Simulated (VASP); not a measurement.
# GaN (Cc) in VASP: further runs, part 2 of 2

VASP 6.6.1. The steps go on from the part before.

### Step 4. Single point, LDA (all Ga atoms moved -0.250 Å, as atom 1 along Cartesian [1 0 0])

Contents of INCAR:

```
SYSTEM = GaN
  PREC = Accurate
  ENCUT = 910
  EDIFF = 1E-6
  ISMEAR = 0
  SIGMA = 0.05
  LREAL = .FALSE.
  LASPH = .TRUE.
  NELM = 120
  ALGO = Normal
  ISIF = 2
  LWAVE = .FALSE.
  LCHARG = .FALSE.
  NBANDS = 26
  GGA_COMPAT = .FALSE.
```

Contents of KPOINTS:

```
Automatic mesh
0
G
  12 12 6
  0 0 0
```

Contents of POSCAR:

```
GaN
1.0
    3.1799996605      0.0000000000      0.0000000000
   -1.5899998303      2.7539604900      0.0000000000
    0.0000000000      0.0000000000      5.1660000000
Ga N
2 2
Direct
    0.2547169727      0.6666666667      0.0000000000
    0.5880503061      0.3333333333      0.5000000000
    0.3333333333      0.6666666667      0.3750000000
    0.6666666667      0.3333333333      0.8750000000
```

Potentials or basis: VASP PAW LDA potentials, release 64 (Ga_d, N_h).

Started as:

```sh
> cat potpaw_LDA.64/Ga_d/POTCAR potpaw_LDA.64/N_h/POTCAR > POTCAR
> mpirun -np 1 vasp_std > vasp.out
```

OUTCAR:

```text
SYSTEM = GaN
   PREC = Accurate
   ENCUT = 910
   EDIFF = 1E-6
   ISMEAR = 0
   LREAL = .FALSE.
   LASPH = .TRUE.
   NELM = 120
   ISIF = 2

 ion  position               nearest neighbor table
   1  0.255  0.667  0.000-   4 1.75   3 1.95   4 1.96   4 2.16
   2  0.588  0.333  0.500-   3 1.75   4 1.95   3 1.96   3 2.16
   3  0.333  0.667  0.375-   2 1.75   1 1.95   2 1.96   2 2.16
   4  0.667  0.333  0.875-   1 1.75   2 1.95   1 1.96   1 2.16

  LATTYP: Found a hexagonal cell.
 ALAT       =     3.1799996605
 C/A-ratio  =     1.6245284753

  Lattice vectors:

 A1 = (   3.1799996605,   0.0000000000,   0.0000000000)
 A2 = (  -1.5899998303,   2.7539604900,   0.0000000000)
 A3 = (   0.0000000000,   0.0000000000,   5.1660000000)

Analysis of symmetry for initial positions (statically):
=====================================================================
 Subroutine PRICEL returns:
 Original cell was already a primitive cell.

 Routine SETGRP: Setting up the symmetry group for a
 hexagonal supercell.

 Subroutine GETGRP returns: Found  2 space group operations
 (whereof  1 operations were pure point group operations)
 out of a pool of 24 trial point group operations.
[... 164 lines left out ...]
  ---------------------------------------------------
  free energy    TOTEN  =       -27.09026285 eV

  energy without entropy =      -27.09026285  energy(sigma->0) =      -27.09026285

 E-fermi :   5.9968     XC(G=0): -12.1840

 val. band max:        5.7559120938   @ k =   0.0000   0.0000   0.0000
 cond. band min:       7.4893798388   @ k =   0.0000   0.0000   0.0000
 fundamental gap:      1.7334677450
 Fermi energy:         5.9967877499

 k-point     1 :       0.0000    0.0000    0.0000
  band No.  band energies     occupation
      1     -10.6680      2.00000
      2      -9.7515      2.00000
      3      -8.1943      2.00000
      4      -8.1925      2.00000
      5      -8.1043      2.00000
      6      -8.1042      2.00000
[... 685 lines left out ...]
     25      16.9814      0.00000
     26      18.8366      0.00000

 [... further k-points ...]
[... 5 lines left out ...]
  --------------------------------------------------------------------------------------
  -------------------------------------------------------------------------------------
  Total        2.5440034      0.3965824     -0.2035108     -0.0000000      0.0000000      2.9875402
  in kB       90.0925936     14.0444531     -7.2070734     -0.0000000      0.0000000    105.7998752
  external PRESSURE =      32.3099911 kB  Pullay stress =       0.0000000 kB

 VOLUME and BASIS-vectors are now :
 -----------------------------------------------------------------------------
  energy-cutoff  :      910.00
  volume of cell :       45.24
      direct lattice vectors                 reciprocal lattice vectors
     3.179999661  0.000000000  0.000000000     0.314465442  0.181556708  0.000000000
    -1.589999830  2.753960490  0.000000000     0.000000000  0.363113416  0.000000000
     0.000000000  0.000000000  5.166000000     0.000000000  0.000000000  0.193573364

 POSITION                                       TOTAL-FORCE (eV/Angst)
 -----------------------------------------------------------------------------------
     -0.25000      1.83597      0.00000         3.417723      1.383550      0.884883
      1.34000      0.91799      2.58300         3.417723     -1.383550      0.884883
     -0.00000      1.83597      1.93725        -3.417723      1.457082     -0.884883
      1.59000      0.91799      4.52025        -3.417723     -1.457082     -0.884883
 -----------------------------------------------------------------------------------
    total drift:                               -0.000518     -0.000000     -0.000089

  FREE ENERGIE OF THE ION-ELECTRON SYSTEM (eV)
  ---------------------------------------------------
  free  energy   TOTEN  =       -27.0902628535 eV

  energy  without entropy=      -27.0902628535  energy(sigma->0) =      -27.09026285
```

It took 3.9 min on 1 thread of Intel Xeon 6975P-C (Granite Rapids), shared host; peak memory 0.6 GiB.

Results:

```
Free energy            : -27.0903 eV
Pressure               : 3.2 GPa
Largest force          : 3.819 eV/Å
Band gap on the k mesh : 1.73 eV
```

Forces in eV/Å, atoms in the order of the input:
```
Ga   3.418  1.384  0.885
Ga   3.418 -1.384  0.885
N   -3.418  1.457 -0.885
N   -3.418 -1.457 -0.885
```

Caveat: the cell differs from its parent crystal (all Ga atoms moved -0.250 Å, as atom 1 along Cartesian [1 0 0]); the cutoff is under 1.25 times the usual one of these potentials, so pressure, stress and relaxed cells hold a basis-set (Pulay) error; the cell stands under pressure; forces of over 1 eV/Å act on the atoms, so gaps and moduli don't describe the material at rest.

### Step 5. Overview

| cell | gap on the mesh (eV) | pressure (GPa) | largest force (eV/Å) |
| --- | --- | --- | --- |
| as given, atomic positions A | 1.69 | 12.1 | 7.04 |
| as given, atomic positions B | 1.86 | -1.8 | 1.64 |
| as given, atomic positions C | 1.73 | 3.2 | 3.82 |

Alike in all rows: task single point; level LDA; potentials or basis VASP PAW LDA potentials, release 64 (Ga_d, N_h); no spin polarisation; k mesh 12 × 12 × 6; cutoff (eV) 910; smearing gaussian 0.05 eV.

Caveats: the cutoff is under 1.25 times the usual one of these potentials, so pressure, stress and relaxed cells hold a basis-set (Pulay) error; forces of over 1 eV/Å act on the atoms, so gaps and moduli don't describe the material at rest; the cell stands under pressure (at least some runs).

Absolute energies hang on the potentials; compare differences alone.
